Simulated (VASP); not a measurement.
# Mo16F (a cell with a defect) in VASP: notebook

Runs on Mo16F (a cell with a defect). Level: PBE+D3(BJ). Tasks: single point.

All numbers are computed with VASP 6.6.1; they aren't measurements. Logs are shortened: lines on timing, memory, paths and dates and some standing lists are left out, and cuts for length are marked.

## 1. The cell of the first run

The cell holds a defect, 17 atoms: a = 6.300 Å, b = 6.300 Å, c = 6.300 Å, α = 90.00°, β = 90.00°, γ = 90.00°.

## 2. Single point, PBE+D3(BJ)

Contents of INCAR:

```
SYSTEM = Mo16F
PREC     = Accurate       ! precision mode
ENCUT    = 520            ! plane-wave cutoff, eV
EDIFF    = 1E-6           ! SCF threshold, eV
ISMEAR   = -1             ! smearing method
SIGMA    = 0.1            ! smearing width, eV
LREAL    = Auto         
LASPH    = .True.         ! aspherical terms in the spheres
NELM     = 60             ! most SCF steps
ALGO     = Normal         ! electronic algorithm
ISIF     = 2              ! what is computed and relaxed
LWAVE    = .False.        ! write WAVECAR
LCHARG   = .True.         ! write CHGCAR
GGA      = PE             ! functional
IVDW     = 12             ! dispersion correction
LELF     = .True.         ! ELF
LVHAR    = .True.       
NBANDS   = 130            ! bands
```

Contents of KPOINTS:

```
regular mesh
0
Gamma
  3 3 3
  0 0 0
```

Contents of POSCAR:

```
Mo16F
1.0
    6.3000000000      0.0000000000      0.0000000000
    0.0000000000      6.3000000000      0.0000000000
    0.0000000000      0.0000000000      6.3000000000
Mo F
16 1
Direct
    0.0038428571      0.0029323810     -0.0035365079
    0.4951388889      0.0029328571     -0.0035369841
    0.0005634921      0.4986596825      0.0010746032
    0.0003652381     -0.0025852381      0.5032080952
    0.2494890476      0.2483017460      0.2492746032
    0.4984203175      0.4986606349      0.0010715873
    0.4986146032     -0.0025901587      0.5032079365
    0.7494887302      0.2395730159      0.2413649206
    0.0337555556      0.4902001587      0.5237476190
    0.2494901587      0.7531855556      0.2461304762
    0.2494936508      0.2421334921      0.7577903175
    0.4652393651      0.4901884127      0.5237244444
    0.7494900000      0.7918165079      0.2151866667
    0.7494901587      0.2468541270      0.7537512698
    0.2494947619      0.7515380952      0.7531939683
    0.7494900000      0.7518646032      0.7534449206
    0.7495033333      0.5335844444      0.3974763492
```

Potentials or basis: VASP PAW PBE potentials, release 64 (Mo_sv, F).

Started as:

```console
> cat potpaw_PBE.64/Mo_sv/POTCAR potpaw_PBE.64/F/POTCAR > POTCAR
> mpirun -np 1 vasp_std > vasp.out
```

OUTCAR:

```text
SYSTEM = Mo16F
   PREC = Accurate
   ENCUT = 520
   EDIFF = 1E-6
   ISMEAR = -1
   LREAL = Auto
   LASPH = .True.
   NELM = 60
   ISIF = 2
   GGA = PE
   IVDW = 12
 IVDW          = 12

 ion  position               nearest neighbor table
   1  0.004  0.003  0.996-  13 2.50  11 2.63   8 2.68  15 2.69  14 2.70   5 2.71  10 2.71  16 2.72
                             2 3.10   4 3.11   3 3.12   3 3.18   4 3.19   2 3.20
   2  0.495  0.003  0.996-  13 2.50  11 2.63   8 2.68  15 2.69  14 2.70   5 2.71  10 2.71  16 2.72
                             1 3.10   7 3.11   6 3.12   6 3.18   7 3.19   1 3.20
   3  0.001  0.499  0.001-   5 2.72  10 2.72  11 2.72  15 2.73  14 2.73   8 2.73  16 2.74  13 2.78
                             9 3.01   1 3.12   6 3.14   6 3.16   1 3.18   9 3.30
   4  0.000  0.997  0.503-  15 2.71  16 2.72  11 2.72  10 2.73  14 2.73  13 2.73   5 2.74   8 2.75
                             1 3.11   9 3.11   7 3.14   7 3.16   1 3.19   9 3.20
   5  0.249  0.248  0.249-  12 2.68   9 2.68   1 2.71   2 2.71   3 2.72   6 2.72   4 2.74   7 2.74
                            11 3.10  10 3.12   8 3.15   8 3.15  10 3.18  11 3.20
   6  0.498  0.499  0.001-   5 2.72  10 2.72  11 2.72  15 2.73  14 2.73   8 2.73  16 2.74  13 2.78
                            12 3.02   2 3.12   3 3.14   3 3.16   2 3.18  12 3.30
   7  0.499  0.997  0.503-  15 2.71  16 2.72  11 2.72  10 2.73  14 2.73  13 2.73   5 2.74   8 2.75
                             2 3.11  12 3.11   4 3.14   4 3.16   2 3.19  12 3.21
   8  0.749  0.240  0.241-  17 2.10   2 2.68   1 2.68   6 2.73   3 2.73   4 2.75   7 2.75  13 2.83
                            12 2.98   9 2.98  14 3.07   5 3.15   5 3.15  14 3.23  13 3.48
   9  0.034  0.490  0.524-  17 1.98  11 2.54  15 2.58   5 2.68  12 2.72  10 2.77  14 2.77  16 2.83
                             8 2.98   3 3.01   4 3.11   4 3.20  13 3.26   3 3.30
  10  0.249  0.753  0.246-   1 2.71   2 2.71   3 2.72   6 2.72   7 2.73   4 2.73  12 2.77   9 2.77
                            15 3.11   5 3.12  13 3.17  13 3.17   5 3.18  15 3.19
  11  0.249  0.242  0.758-   9 2.54  12 2.54   2 2.63   1 2.63   7 2.72   4 2.72   6 2.72   3 2.72
                            15 3.09   5 3.10  14 3.15  14 3.15   5 3.20  15 3.21
  12  0.465  0.490  0.524-  17 1.98  11 2.54  15 2.58   5 2.68   9 2.72  10 2.77  14 2.77  16 2.83
                             8 2.98   6 3.02   7 3.11   7 3.21  13 3.26   6 3.30
  13  0.749  0.792  0.215-  17 1.99   2 2.50   1 2.50   7 2.73   4 2.73   6 2.78   3 2.78   8 2.83
                            16 2.92  10 3.17  10 3.17  12 3.26   9 3.26  16 3.40   8 3.48
  14  0.749  0.247  0.754-   2 2.70   1 2.70   6 2.73   3 2.73   4 2.73   7 2.73  12 2.77   9 2.77
                             8 3.07  16 3.12  11 3.15  11 3.15  16 3.18   8 3.23
  15  0.249  0.752  0.753-   9 2.58  12 2.58   2 2.69   1 2.69   7 2.71   4 2.71   6 2.73   3 2.73
                            11 3.09  10 3.11  16 3.15  16 3.15  10 3.19  11 3.21
  16  0.749  0.752  0.753-  17 2.63   7 2.72   4 2.72   2 2.72   1 2.72   6 2.74   3 2.74   9 2.83
                            12 2.83  13 2.92  14 3.12  15 3.15  15 3.15  14 3.18  13 3.40
  17  0.750  0.534  0.397-   9 1.98  12 1.98  13 1.99   8 2.10  16 2.63

  LATTYP: Found a simple cubic cell.
 ALAT       =     6.3000000000

  Lattice vectors:

 A1 = (   6.3000000000,   0.0000000000,   0.0000000000)
 A2 = (   0.0000000000,   6.3000000000,   0.0000000000)
 A3 = (   0.0000000000,   0.0000000000,   6.3000000000)

Analysis of symmetry for initial positions (statically):
=====================================================================
 Subroutine PRICEL returns:
 Original cell was already a primitive cell.

 Routine SETGRP: Setting up the symmetry group for a
 simple cubic supercell.

 Subroutine GETGRP returns: Found  1 space group operations
 (whereof  1 operations were pure point group operations)
 out of a pool of 48 trial point group operations.

The static configuration has the point symmetry C_1 .

Analysis of symmetry for dynamics (positions and initial velocities):
=====================================================================
 Subroutine PRICEL returns:
 Original cell was already a primitive cell.

 Routine SETGRP: Setting up the symmetry group for a
 simple cubic supercell.

 Subroutine GETGRP returns: Found  1 space group operations
 (whereof  1 operations were pure point group operations)
 out of a pool of 48 trial point group operations.

The dynamic configuration has the point symmetry C_1 .

 Subroutine INISYM returns: Found  1 space group operations
 (whereof  1 operations are pure point group operations),
 and found     1 'primitive' translations

----------------------------------------------------------------------------------------

                                     Primitive cell

  volume of cell :     250.0470

[... 64 lines left out ...]

  Shift w.r.t. Gamma in fractional coordinates (k-lattice)
     0.000000000  0.000000000  0.000000000

 Subroutine IBZKPT returns following result:
 ===========================================

 Found     14 irreducible k-points:

 Following reciprocal coordinates:
            Coordinates               Weight
  0.000000  0.000000  0.000000      1.000000
  0.333333  0.000000  0.000000      2.000000
  0.000000  0.333333  0.000000      2.000000
  0.000000  0.000000  0.333333      2.000000
  0.333333  0.333333  0.000000      2.000000
  0.000000  0.333333  0.333333      2.000000
  0.333333  0.000000  0.333333      2.000000
 -0.333333  0.333333  0.000000      2.000000
 -0.333333  0.000000  0.333333      2.000000
  0.000000 -0.333333  0.333333      2.000000
  0.333333  0.333333  0.333333      2.000000
 -0.333333  0.333333  0.333333      2.000000
 -0.333333 -0.333333  0.333333      2.000000
  0.333333 -0.333333  0.333333      2.000000
   k-points           NKPTS =     14   k-points in BZ     NKDIM =     14   number of bands    NBANDS=    130
   number of dos      NEDOS =    301   number of ions     NIONS =     17
   total plane-waves  NPLWV = 110592
   dimension x,y,z NGX =    48 NGY =   48 NGZ =   48
   dimension x,y,z NGXF=    96 NGYF=   96 NGZF=   96
   ions per type =              16   1
   NGX,Y,Z   is equivalent  to a cutoff of  12.67, 12.67, 12.67 a.u.
   NGXF,Y,Z  is equivalent  to a cutoff of  25.33, 25.33, 25.33 a.u.
 SYSTEM =  Mo16F
   PREC   = accura    normal or accurate (medium, high low for compatibility)
   ISTART =      0    job   : 0-new  1-cont  2-samecut
   ICHARG =      2    charge: 1-file 2-atom 10-const
   ISPIN  =      1    spin polarized calculation?
   LNONCOLLINEAR =      F non collinear calculations
   LSORBIT =      F    spin-orbit coupling
   LASPH  =      T    aspherical Exc in radial PAW
   ENCUT  =  520.0 eV  38.22 Ry    6.18 a.u.  11.71 11.71 11.71*2*pi/ulx,y,z
   NELM   =     60;   NELMIN=  2; NELMDL= -5     # of ELM steps
   EDIFF  = 0.1E-05   stopping-criterion for ELM
   LREAL  =      T    real-space projection
   EDIFFG = 0.1E-04   stopping-criterion for IOM
   NSW    =      0    number of steps for IOM
   IBRION =     -1    ionic relax: 0-MD 1-quasi-New 2-CG
   NFREE  =      0    steps in history (QN), initial steepest desc. (CG)
   ISIF   =      2    stress and relaxation
   ISYM   =      2    0-nonsym 1-usesym 2-fastsym
   POTIM  = 0.5000    time-step for ionic-motion
   TEBEG  =    0.0;   TEEND  =   0.0 temperature during run
   PSTRESS=    0.0 pullay stress
   NELECT =     231.0000    total number of electrons
   NUPDOWN=      -1.0000    fix difference up-down
   EMIN   =  10.00;   EMAX   =-10.00  energy-range for DOS
   EFERMI =   0.00;   METHOD = LEGACY
   ISMEAR =    -1;   SIGMA  =   0.10  broadening in eV -4-tet -1-fermi 0-gaus
   EFERMI_NEDOS =   21; number of points for ismear=-14 and -15
   IALGO  =     38    algorithm
   IMIX   =      4    mixing-type and parameters
     AMIX     =   0.40;   BMIX     =  1.00
     AMIX_MAG =   1.60;   BMIX_MAG =  1.00
  volume/ion in A,a.u.               =      14.71        99.26
  Fermi-wavevector in a.u.,A,eV,Ry     =   1.594428  3.013032 34.588744  2.542201
  Thomas-Fermi vector in A             =   2.692504
   LORBIT       =      0    0 simple, 1 ext, 2 COOP (PROOUT), +10 PAW based schemes
   GGA     = PE    functional components
   LHFCALC =     F    Hartree Fock is set to
   AEXX    =    0.0000 exact exchange contribution
   IVDW    =    12    specifies the selected vdW correction
   LEPSILON=     F    determine dielectric tensor
   LRPA    =     F    only Hartree local field effects (RPA)
 non-spin polarized calculation
  energy-cutoff  :      520.00
  volume of cell :      250.05
 maximum number of plane-waves:      6763
   NGX = 23   NGY = 23   NGZ = 23

 number of electron     231.0000003 magnetization

 Free energy of the ion-electron system (eV)
  ---------------------------------------------------
  ext. energy  EPLUGINS =         0.00000000
  ---------------------------------------------------
  free energy    TOTEN  =      -174.55842043 eV

  energy without entropy =     -174.22491692  energy(sigma->0) =     -174.39166868

 E-fermi :  12.8989     XC(G=0): -13.4979

 val. band max:       12.8922388526   @ k =   0.0000   0.3333   0.3333
 cond. band min:      12.8995664459   @ k =   0.3333   0.0000   0.3333
 fundamental gap:      0.0073275933
 Fermi energy:        12.8988869110

 k-point     1 :       0.0000    0.0000    0.0000
  band No.  band energies     occupation
      1     -48.3831      2.00000
      2     -48.2498      2.00000
      3     -48.1913      2.00000
      4     -48.1445      2.00000
      5     -48.0991      2.00000
      6     -48.0797      2.00000
[... 1809 lines left out ...]
    126      14.2687      0.00000
    127      14.3561      0.00000
 [bands above 127 left out]

------------------------ aborting loop because EDIFF is reached ----------------------------------------

 Edisp (eV)  -11.71525

 E8    (eV) :    -5.4847

  FORCE on cell =-STRESS in cart. coord.  units (eV):
  Direction    XX          YY          ZZ          XY          YZ          ZX
  --------------------------------------------------------------------------------------
  -------------------------------------------------------------------------------------
  Total      15.70615     9.79165    13.41971     0.00051    -3.71346     0.00198
  in kB     100.63723    62.74001    85.98689     0.00327   -23.79398     0.01266
  external pressure =       83.12 kB  Pullay stress =        0.00 kB

 VOLUME and BASIS-vectors are now :
 -----------------------------------------------------------------------------
  energy-cutoff  :      520.00
  volume of cell :      250.05
      direct lattice vectors                 reciprocal lattice vectors
     6.300000000  0.000000000  0.000000000     0.158730159  0.000000000  0.000000000
     0.000000000  6.300000000  0.000000000     0.000000000  0.158730159  0.000000000
     0.000000000  0.000000000  6.300000000     0.000000000  0.000000000  0.158730159

 POSITION                                       TOTAL-FORCE (eV/Angst)
 -----------------------------------------------------------------------------------
      0.02421      0.01847      6.27772        -0.000161      0.022826      0.017144
      3.11938      0.01848      6.27772        -0.000029      0.022934      0.016293
      0.00355      3.14156      0.00677         0.005489      0.035445     -0.004375
      0.00230      6.28371      3.17021        -0.002792      0.019694      0.037055
      1.57178      1.56430      1.57043         0.000116      0.012976      0.014094
      3.14005      3.14156      0.00675        -0.006027      0.035713     -0.004695
[... 9 lines left out ...]
      4.72179      4.73675      4.74670        -0.000223      0.011689      0.018618
      4.72187      3.36158      2.50410         0.000286     -0.559144     -0.557164
 -----------------------------------------------------------------------------------
    total drift:                                0.000925      0.001153      0.000312

  FREE ENERGIE OF THE ION-ELECTRON SYSTEM (eV)
  ---------------------------------------------------
  free  energy   TOTEN  =      -186.2736744461 eV

  energy  without entropy=     -185.9401709368  energy(sigma->0) =     -186.10692269
```

Run time: 24 min. Hardware: 1 thread of AMD EPYC 7R13 (Zen 3), shared host; peak memory 0.46 GiB.

Results:

- Free energy: -186.2737 eV
- Pressure: 8.3 GPa
- Largest force: 0.789 eV/Å
- Band gap on the k mesh: zero (an odd number of electrons rules out a gap without spin polarisation)
- Dispersion energy per atom: -0.689 eV

Forces in eV/Å, atoms in the order of the input:
```
Mo   0.000  0.023  0.017
Mo   0.000  0.023  0.016
Mo   0.005  0.035 -0.004
Mo  -0.003  0.020  0.037
Mo   0.000  0.013  0.014
Mo  -0.006  0.036 -0.005
Mo   0.003  0.020  0.037
Mo   0.000 -0.118 -0.087
Mo  -0.011  0.165  0.124
Mo   0.000  0.003  0.030
Mo   0.000  0.021  0.019
Mo   0.011  0.165  0.125
Mo   0.001  0.052  0.131
Mo   0.000  0.036  0.021
Mo   0.000  0.055  0.063
Mo   0.000  0.012  0.019
F    0.000 -0.559 -0.557
```

Stress tensor (GPa, compression positive):
```
10.06  0.00  0.00
 0.00  6.27 -2.38
 0.00 -2.38  8.60
```

## 3. Single point, PBE+D3(BJ)

Contents of INCAR:

```
SYSTEM = Mo16F
PREC = Accurate
ENCUT = 520
EDIFF = 1E-6
ISMEAR = -1
SIGMA = 0.1
LREAL = Auto
LASPH = .TRUE.
NELM = 100
ALGO = Normal
ISIF = 2
LWAVE = .FALSE.
LCHARG = .FALSE.
GGA = PE
IVDW = 12
NBANDS = 130
```

Contents of KPOINTS:

```
Automatic mesh
0
G
  3 3 3
  0 0 0
```

Contents of POSCAR:

```
Mo16F
1.0
    6.3000000000      0.0000000000      0.0000000000
    0.0000000000      6.3000000000      0.0000000000
    0.0000000000      0.0000000000      6.3000000000
Mo F
16 1
Direct
    0.0046365079      0.0044858730     -0.0027258730
    0.4949922222      0.0044847619     -0.0027276190
    0.0003873016      0.4976506349      0.0040055556
    0.0006400000     -0.0006290476      0.5028746032
    0.2498092063      0.2480423810      0.2501404762
    0.4992336508      0.4976500000      0.0040112698
    0.4989771429     -0.0006528571      0.5028766667
    0.7498136508      0.2471122222      0.2490788889
    0.0352395238      0.4790785714      0.5140214286
    0.2498185714      0.7548128571      0.2472257143
    0.2498042857      0.2426314286      0.7591895238
    0.4644188889      0.4790517460      0.5140195238
    0.7498117460      0.7890112698      0.2067552381
    0.7498082540      0.2466980952      0.7541709524
    0.2498161905      0.7508680952      0.7528301587
    0.7498155556      0.7550242857      0.7562103175
    0.7497461905      0.5932971429      0.4543492063
```

Potentials or basis: VASP PAW PBE potentials, release 64 (Mo_sv, F).

Started as:

```console
> cat potpaw_PBE.64/Mo_sv/POTCAR potpaw_PBE.64/F/POTCAR > POTCAR
> mpirun -np 1 vasp_std > vasp.out
```

Run time: 18 min. Hardware: 1 thread of Intel Xeon 8481C, shared host; peak memory 0.49 GiB.

It converged, with:

* Free energy: -186.1712 eV
* Pressure: 8.4 GPa
* Largest force: 0.820 eV/Å
* Band gap on the k mesh: zero (an odd number of electrons rules out a gap without spin polarisation)
* Dispersion energy per atom: -0.689 eV

Forces on the atoms (eV/Å):
```
Mo  -0.003 -0.019 -0.017
Mo   0.004 -0.019 -0.017
Mo   0.001 -0.026 -0.007
Mo   0.008  0.007 -0.044
Mo   0.000 -0.040 -0.050
Mo  -0.001 -0.026 -0.008
Mo  -0.007  0.009 -0.044
Mo   0.000 -0.041 -0.026
Mo   0.016 -0.128 -0.147
Mo   0.000 -0.023 -0.008
Mo   0.001 -0.025 -0.014
Mo  -0.032 -0.134 -0.144
Mo   0.000 -0.127 -0.079
Mo   0.000 -0.025 -0.037
Mo   0.000 -0.008 -0.025
Mo   0.000  0.060  0.072
F    0.013  0.565  0.594
```

Stress tensor (GPa, compression positive):
```
10.93  0.01  0.00
 0.01  8.10 -3.13
 0.00 -3.13  6.04
```

Levels at points of the mesh, in eV from the Fermi level:
| k point | band 113 | band 114 | band 115 | band 116 | band 117 | band 118 |
| --- | --- | --- | --- | --- | --- | --- |
| (0.00, 0.00, 0.00) | -0.38 | -0.16 | -0.03 | 0.21 | 0.30 | 0.76 |
